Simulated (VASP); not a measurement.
Write the native input for VASP 6.6.1 that does the following.

| Item | Value |
| --- | --- |
| Task | single point |
| Functional | r2SCAN |
| Potentials or basis | VASP PAW PBE potentials, release 64 (Sr_sv) |
| Cutoff | 550 eV |
| k mesh | 5 × 5 × 5 |
| Occupations | gaussian, width 0.05 eV |
| Spin | no spin polarisation |
| Dipole correction | no |
| Further INCAR settings | ALGO = Normal; EDIFF = 1e-06; NBANDS = 11 |

Crystal: Sr.

```
Sr
1.0
     2.63173    0.00000    0.00000
     0.00000    2.63173    0.00000
     0.00000    0.00000    2.63173
Sr
1
Direct
  0.00000 0.00000 0.00000
```

This isn't the form of Sr at room conditions, which is fcc.

These files were run (other wordings do the same):

POSCAR

```
Sr
1.0
    2.6317315363      0.0000000000      0.0000000000
    0.0000000000      2.6317315363      0.0000000000
    0.0000000000      0.0000000000      2.6317315363
Sr
1
Direct
    0.0000000000      0.0000000000      0.0000000000
```

INCAR.step1

```
PREC = Accurate ; ENCUT = 550
ISMEAR = 0 ; SIGMA = 0.05
LREAL = F ; LASPH = T
NELM = 120 ; NBANDS = 11
GGA = PE ; ALGO = Normal
EDIFF = 1E-5 ; LWAVE = T
LCHARG = F ; GGA_COMPAT = F
```

INCAR.step2

```
PREC = Accurate ; ENCUT = 550
EDIFF = 1E-6 ; ISMEAR = 0
SIGMA = 0.05 ; LREAL = F
LASPH = T ; NELM = 120
ALGO = Normal ; ISIF = 2
LWAVE = F ; LCHARG = F
METAGGA = R2SCAN ; LMIXTAU = T
NBANDS = 11 ; ISTART = 1
GGA_COMPAT = F
```

KPOINTS

```
regular mesh
0
Gamma
  5 5 5
```

Potentials or basis: VASP PAW PBE potentials, release 64 (Sr_sv).

Command:

```console
$ cat potpaw_PBE.64/Sr_sv/POTCAR > POTCAR
$ cp INCAR.step1 INCAR
$ mpirun -np 1 vasp_std > vasp.out
$ cp INCAR.step2 INCAR
$ mpirun -np 1 vasp_std > vasp.out
```

Results of the run:

| Item | Value |
| --- | --- |
| Pressure | 62.6 GPa |
| Band gap on the k mesh | zero (bands 5 and 6 overlap by 1.40 eV) |

Caveat: the k points lie up to 0.48 Å⁻¹ apart, too coarse for converged energies and pressures of a metal; the PAW data sets were made with another functional, which shifts forces and pressure a little.

It took 12 s on 1 thread of Intel Xeon 8481C, on a shared host, peak memory 0.13 GiB.
